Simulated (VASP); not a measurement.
Write the native input for VASP 6.6.1 that does the following.

```
Task                   : single point
Functional             : LDA
Potentials or basis    : VASP PAW LDA potentials, release 64 (Co, Al)
Cutoff                 : 520 eV
k mesh                 : 15 × 15 × 15
Occupations            : fermi-dirac, width 0.08 eV
Spin                   : no spin polarisation
Dipole correction      : no
Further INCAR settings : ALGO = Normal; EDIFF = 1e-06; NBANDS = 13
```

The structure of AlCo (rocksalt type) lies in POSCAR:

```
AlCo
1.0
    0.0000000000      2.3403248759      2.3403248759
    2.3403248759      0.0000000000      2.3403248759
    2.3403248759      2.3403248759      0.0000000000
Co Al
1 1
Direct
    0.0000000000      0.0000000000      0.0000000000
    0.5000000000      0.5000000000      0.5000000000
```

One way to write it, as run:

INCAR

```
PREC     = Accurate       # precision mode
ENCUT    = 520            # plane-wave cutoff, eV
EDIFF    = 1E-6           # SCF threshold, eV
ISMEAR   = -1             # smearing method
SIGMA    = 0.08           # smearing width, eV
LREAL    = False          # projectors in reciprocal space
LASPH    = True           # aspherical terms in the spheres
NELM     = 80             # most SCF steps
ALGO     = Normal         # electronic algorithm
ISIF     = 2              # what is computed and relaxed
LWAVE    = False          # write WAVECAR
LCHARG   = False          # write CHGCAR
NBANDS   = 13             # bands
```

KPOINTS

```
regular mesh
0
Gamma
  15 15 15
```

Potentials or basis: VASP PAW LDA potentials, release 64 (Co, Al).

Run with:

```sh
$ cat potpaw_LDA.64/Co/POTCAR potpaw_LDA.64/Al/POTCAR > POTCAR
$ mpirun -np 1 vasp_std > vasp.out
```

Results of the run:

- Pressure: 0.3 GPa
- Band gap on the k mesh: zero (bands 6 and 7 overlap by 0.10 eV)

Caveat: the run has no spin polarisation.

It took 68 s on 1 thread of Intel Xeon 8259CL, with other jobs on the host, peak memory 0.17 GiB.
